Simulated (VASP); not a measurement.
# K (Im-3m) in VASP: further runs

Runs on K. Level: LDA. Tasks: single point.

Program: VASP 6.6.1. These are calculated values, not measurements. Logs are shortened: lines on timing, memory, paths and dates and some standing lists are left out, and cuts for length are marked.

**1. The cell of the first run**

It takes space group Im-3m (No. 229, cubic). The conventional cell has a = 4.946 Å, b = 4.946 Å, c = 4.946 Å, α = 90.00°, β = 90.00°, γ = 90.00°. K (site symmetry m-3m) has 14 K at 4.28 to 4.95 Å within 5.6 Å.

**2. Single point, LDA (60.51 Å³/atom)**

Contents of INCAR:

```
  PREC = Accurate
  ENCUT = 520
  EDIFF = 1E-6
  ISMEAR = 0
  SIGMA = 0.1
  LREAL = F
  LASPH = T
  NELM = 100
  ALGO = Normal
  ISIF = 2
  LWAVE = F
  LCHARG = F
  NBANDS = 10
```

Contents of KPOINTS:

```
Automatic mesh
0
Gamma
  12 12 12
```

Contents of POSCAR:

```
K
1.0
   -2.4731875003      2.4731875003      2.4731875003
    2.4731875003     -2.4731875003      2.4731875003
    2.4731875003      2.4731875003     -2.4731875003
K
1
Direct
    0.0000000000      0.0000000000      0.0000000000
```

Potentials or basis: VASP PAW LDA potentials, release 64 (K_sv).

On the command line:

```sh
cat potpaw_LDA.64/K_sv/POTCAR > POTCAR
mpirun -np 1 vasp_std > vasp.out
```

OUTCAR:

```text
PREC = Accurate
   ENCUT = 520
   EDIFF = 1E-6
   ISMEAR = 0
   LREAL = F
   LASPH = T
   NELM = 100
   ISIF = 2

 ion  position               nearest neighbor table
   1  0.000  0.000  0.000-

  LATTYP: Found a body centered cubic cell.
 ALAT       =     4.9463750006

  Lattice vectors:

 A1 = (  -2.4731875003,   2.4731875003,   2.4731875003)
 A2 = (   2.4731875003,  -2.4731875003,   2.4731875003)
 A3 = (   2.4731875003,   2.4731875003,  -2.4731875003)

Analysis of symmetry for initial positions (statically):
=====================================================================
 Subroutine PRICEL returns:
 Original cell was already a primitive cell.

 Routine SETGRP: Setting up the symmetry group for a
 body centered cubic supercell.

 Subroutine GETGRP returns: Found 48 space group operations
 (whereof 48 operations were pure point group operations)
 out of a pool of 48 trial point group operations.

The static configuration has the point symmetry O_h .

Analysis of symmetry for dynamics (positions and initial velocities):
=====================================================================
 Subroutine PRICEL returns:
 Original cell was already a primitive cell.

 Routine SETGRP: Setting up the symmetry group for a
 body centered cubic supercell.

 Subroutine GETGRP returns: Found 48 space group operations
 (whereof 48 operations were pure point group operations)
 out of a pool of 48 trial point group operations.

The dynamic configuration has the point symmetry O_h .

 Subroutine INISYM returns: Found 48 space group operations
 (whereof 48 operations are pure point group operations),
 and found     1 'primitive' translations

----------------------------------------------------------------------------------------

                                     Primitive cell

  volume of cell :      60.5106

  direct lattice vectors                    reciprocal lattice vectors
    -2.473187500  2.473187500  2.473187500     0.000000000  0.202168255  0.202168255
     2.473187500 -2.473187500  2.473187500     0.202168255  0.000000000  0.202168255
     2.473187500  2.473187500 -2.473187500     0.202168255  0.202168255  0.000000000

  length of vectors
     4.283686407  4.283686407  4.283686407     0.285909087  0.285909087  0.285909087

  position of ions in fractional coordinates (direct lattice)
     0.000000000  0.000000000  0.000000000

  ion indices of the primitive-cell ions
   primitive index   ion index
                 1           1

----------------------------------------------------------------------------------------

 KPOINTS: Automatic mesh

Automatic generation of k-mesh.
 Grid dimensions read from file:
 generate k-points for:   12   12   12

 Generating k-lattice:

  Cartesian coordinates                     Fractional coordinates (reciprocal lattice)
     0.000000000  0.016847355  0.016847355     0.083333333  0.000000000  0.000000000
     0.016847355  0.000000000  0.016847355     0.000000000  0.083333333  0.000000000
     0.016847355  0.016847355  0.000000000     0.000000000  0.000000000  0.083333333

  Length of vectors
     0.023825757  0.023825757  0.023825757

  Shift w.r.t. Gamma in fractional coordinates (k-lattice)
     0.000000000  0.000000000  0.000000000

 Subroutine IBZKPT returns following result:
 ===========================================

 Found     72 irreducible k-points:

 Following reciprocal coordinates:
            Coordinates               Weight
  0.000000  0.000000  0.000000      1.000000
  0.083333  0.000000  0.000000     12.000000
  0.166667  0.000000  0.000000     12.000000
  0.250000  0.000000  0.000000     12.000000
  0.333333  0.000000  0.000000     12.000000
  0.416667  0.000000  0.000000     12.000000
[... 16 lines left out ...]
  0.333333  0.083333  0.083333     24.000000
  0.416667  0.083333  0.083333     12.000000
 [... further k-points ...]
   k-points           NKPTS =     72   k-points in BZ     NKDIM =     72   number of bands    NBANDS=     10
   number of dos      NEDOS =    301   number of ions     NIONS =      1
   total plane-waves  NPLWV =  32768
   dimension x,y,z NGX =    32 NGY =   32 NGZ =   32
   dimension x,y,z NGXF=    64 NGYF=   64 NGZF=   64
   ions per type =               1
   NGX,Y,Z   is equivalent  to a cutoff of  12.42, 12.42, 12.42 a.u.
   NGXF,Y,Z  is equivalent  to a cutoff of  24.84, 24.84, 24.84 a.u.
 SYSTEM =  unknown system
   PREC   = accura    normal or accurate (medium, high low for compatibility)
   ISTART =      0    job   : 0-new  1-cont  2-samecut
   ICHARG =      2    charge: 1-file 2-atom 10-const
   ISPIN  =      1    spin polarized calculation?
   LNONCOLLINEAR =      F non collinear calculations
   LSORBIT =      F    spin-orbit coupling
   LASPH  =      T    aspherical Exc in radial PAW
   ENCUT  =  520.0 eV  38.22 Ry    6.18 a.u.   7.96  7.96  7.96*2*pi/ulx,y,z
   NELM   =    100;   NELMIN=  2; NELMDL= -5     # of ELM steps
   EDIFF  = 0.1E-05   stopping-criterion for ELM
   LREAL  =      F    real-space projection
   EDIFFG = 0.1E-04   stopping-criterion for IOM
   NSW    =      0    number of steps for IOM
   IBRION =     -1    ionic relax: 0-MD 1-quasi-New 2-CG
   NFREE  =      0    steps in history (QN), initial steepest desc. (CG)
   ISIF   =      2    stress and relaxation
   ISYM   =      2    0-nonsym 1-usesym 2-fastsym
   POTIM  = 0.5000    time-step for ionic-motion
   TEBEG  =    0.0;   TEEND  =   0.0 temperature during run
   PSTRESS=    0.0 pullay stress
   NELECT =       9.0000    total number of electrons
   NUPDOWN=      -1.0000    fix difference up-down
   EMIN   =  10.00;   EMAX   =-10.00  energy-range for DOS
   EFERMI =   0.00;   METHOD = LEGACY
   ISMEAR =     0;   SIGMA  =   0.10  broadening in eV -4-tet -1-fermi 0-gaus
   EFERMI_NEDOS =   21; number of points for ismear=-14 and -15
   IALGO  =     38    algorithm
   IMIX   =      4    mixing-type and parameters
     AMIX     =   0.40;   BMIX     =  1.00
     AMIX_MAG =   1.60;   BMIX_MAG =  1.00
  volume/ion in A,a.u.               =      60.51       408.35
  Fermi-wavevector in a.u.,A,eV,Ry     =   0.867385  1.639120 10.236437  0.752357
  Thomas-Fermi vector in A             =   1.985911
   LORBIT       =      0    0 simple, 1 ext, 2 COOP (PROOUT), +10 PAW based schemes
   GGA     = CA    functional components
   LHFCALC =     F    Hartree Fock is set to
   AEXX    =    0.0000 exact exchange contribution
   IVDW    =     0    specifies the selected vdW correction
   LEPSILON=     F    determine dielectric tensor
   LRPA    =     F    only Hartree local field effects (RPA)
 non-spin polarized calculation
 Gauss-broadening in eV      SIGMA  =   0.10
  energy-cutoff  :      520.00
  volume of cell :       60.51
 maximum number of plane-waves:      1662
   NGX = 15   NGY = 15   NGZ = 15

 number of electron       9.0000002 magnetization

 Free energy of the ion-electron system (eV)
  ---------------------------------------------------
  ext. energy  EPLUGINS =         0.00000000
  ---------------------------------------------------
  free energy    TOTEN  =        -1.16249749 eV

  energy without entropy =       -1.15782647  energy(sigma->0) =       -1.16016198

 E-fermi :   0.1368     XC(G=0):  -6.3958

 val. band max:        0.1205607601   @ k =   0.2500   0.2500   0.0000
 cond. band min:       0.1847012888   @ k =   0.3333   0.1667   0.0000
 fundamental gap:      0.0641405287
 Fermi energy:         0.1367553084

 k-point     1 :       0.0000    0.0000    0.0000
  band No.  band energies     occupation
      1     -31.5679      2.00000
      2     -15.2262      2.00000
      3     -15.2262      2.00000
      4     -15.2262      2.00000
      5      -2.3078      2.00000
      6       4.4771      0.00000
      7       4.4771      0.00000
      8       4.4771      0.00000
      9       5.5516      0.00000
     10       5.5516      0.00000

 k-point     2 :       0.0833    0.0000    0.0000
  band No.  band energies     occupation
      1     -31.5672      2.00000
      2     -15.2357      2.00000
      3     -15.2292      2.00000
      4     -15.2262      2.00000
      5      -2.2053      2.00000
      6       4.3581      0.00000
      7       4.3591      0.00000
      8       4.5651      0.00000
      9       5.3860      0.00000
     10       5.5342      0.00000

 k-point     3 :       0.1667    0.0000    0.0000
  band No.  band energies     occupation
      1     -31.5652      2.00000
      2     -15.2616      2.00000
      3     -15.2375      2.00000
      4     -15.2263      2.00000
      5      -1.9044      2.00000
      6       3.8796      0.00000
      7       4.0786      0.00000
      8       4.8262      0.00000
      9       5.2750      0.00000
     10       5.5133      0.00000

 k-point     4 :       0.2500    0.0000    0.0000
  band No.  band energies     occupation
      1     -31.5624      2.00000
      2     -15.2965      2.00000
      3     -15.2488      2.00000
      4     -15.2263      2.00000
      5      -1.4242      2.00000
      6       3.1596      0.00000
      7       3.7622      0.00000
      8       5.2517      0.00000
      9       5.3522      0.00000
     10       5.5483      0.00000

 k-point     5 :       0.3333    0.0000    0.0000
  band No.  band energies     occupation
      1     -31.5596      2.00000
      2     -15.3309      2.00000
      3     -15.2600      2.00000
      4     -15.2264      2.00000
      5      -0.7966      2.00000
      6       2.3879      0.00000
      7       3.4957      0.00000
      8       5.4160      0.00000
      9       5.6815      0.00000
     10       5.8269      0.00000

 k-point     6 :       0.4167    0.0000    0.0000
  band No.  band energies     occupation
      1     -31.5576      2.00000
      2     -15.3557      2.00000
      3     -15.2682      2.00000
      4     -15.2265      2.00000
      5      -0.0712      1.99672
      6       1.6100      0.00000
      7       3.3228      0.00000
      8       5.3510      0.00000
      9       5.9158      0.00000
     10       6.5272      0.00000
[... 183 lines left out ...]
 k-point    21 :       0.1667    0.0833    0.0833
  band No.  band energies     occupation
      1     -31.5616      2.00000
      2     -15.3069      2.00000
      3     -15.2453      2.00000
      4     -15.2338      2.00000
      5      -1.2365      2.00000
      6       3.1002      0.00000
      7       3.3736      0.00000
      8       5.3536      0.00000
      9       5.5097      0.00000
     10       5.6715      0.00000

 k-point    22 :       0.2500    0.0833    0.0833
  band No.  band energies     occupation
      1     -31.5591      2.00000
      2     -15.3319      2.00000
      3     -15.2603      2.00000
      4     -15.2346      2.00000
      5      -0.6168      2.00000
      6       2.4166      0.00000
      7       3.1208      0.00000
      8       5.4924      0.00000
      9       5.7766      0.00000
     10       5.8434      0.00000

 k-point    23 :       0.3333    0.0833    0.0833
  band No.  band energies     occupation
      1     -31.5574      2.00000
      2     -15.3490      2.00000
      3     -15.2723      2.00000
      4     -15.2352      2.00000
      5       0.1037      1.35958
      6       1.6943      0.00000
      7       2.9650      0.00000
      8       5.3246      0.00000
      9       6.0222      0.00000
     10       6.1497      0.00000

 k-point    24 :       0.4167    0.0833    0.0833
  band No.  band energies     occupation
      1     -31.5567      2.00000
      2     -15.3550      2.00000
      3     -15.2769      2.00000
      4     -15.2354      2.00000
      5       0.7317      0.00000
      6       1.0741      0.00000
      7       2.9124      0.00000
      8       5.2079      0.00000
      9       6.1242      0.00000
     10       6.3284      0.00000

 [... further k-points ...]

------------------------ aborting loop because EDIFF is reached ----------------------------------------

  FORCE on cell =-STRESS in cart. coord.  units (eV):
  Direction    XX          YY          ZZ          XY          YZ          ZX
  --------------------------------------------------------------------------------------
  -------------------------------------------------------------------------------------
  Total        0.1046924      0.1046924      0.1046924      0.0000000     -0.0000000      0.0000000
  in kB        2.7720095      2.7720095      2.7720095      0.0000000     -0.0000000      0.0000000
  external PRESSURE =       2.7720095 kB  Pullay stress =       0.0000000 kB

 VOLUME and BASIS-vectors are now :
 -----------------------------------------------------------------------------
  energy-cutoff  :      520.00
  volume of cell :       60.51
      direct lattice vectors                 reciprocal lattice vectors
    -2.473187500  2.473187500  2.473187500     0.000000000  0.202168255  0.202168255
     2.473187500 -2.473187500  2.473187500     0.202168255  0.000000000  0.202168255
     2.473187500  2.473187500 -2.473187500     0.202168255  0.202168255  0.000000000

 POSITION                                       TOTAL-FORCE (eV/Angst)
 -----------------------------------------------------------------------------------
      0.00000      0.00000      0.00000         0.000000      0.000000      0.000000
 -----------------------------------------------------------------------------------
    total drift:                               -0.000000      0.000000     -0.000000

  FREE ENERGIE OF THE ION-ELECTRON SYSTEM (eV)
  ---------------------------------------------------
  free  energy   TOTEN  =        -1.1624974871 eV

  energy  without entropy=       -1.1578264723  energy(sigma->0) =       -1.16016198
```

Run time: 11 s. Hardware: 1 thread of Intel Xeon 8481C, shared host; peak memory 0.17 GiB.

What came out:

```
Free energy            : -1.1625 eV
Pressure               : 0.3 GPa
Band gap on the k mesh : zero (an odd number of electrons rules out a gap without spin polarisation)
```

(Part 1 of 2 ends here.)

The gap in the log of VASP goes by the Fermi energy; the results here count the filled bands.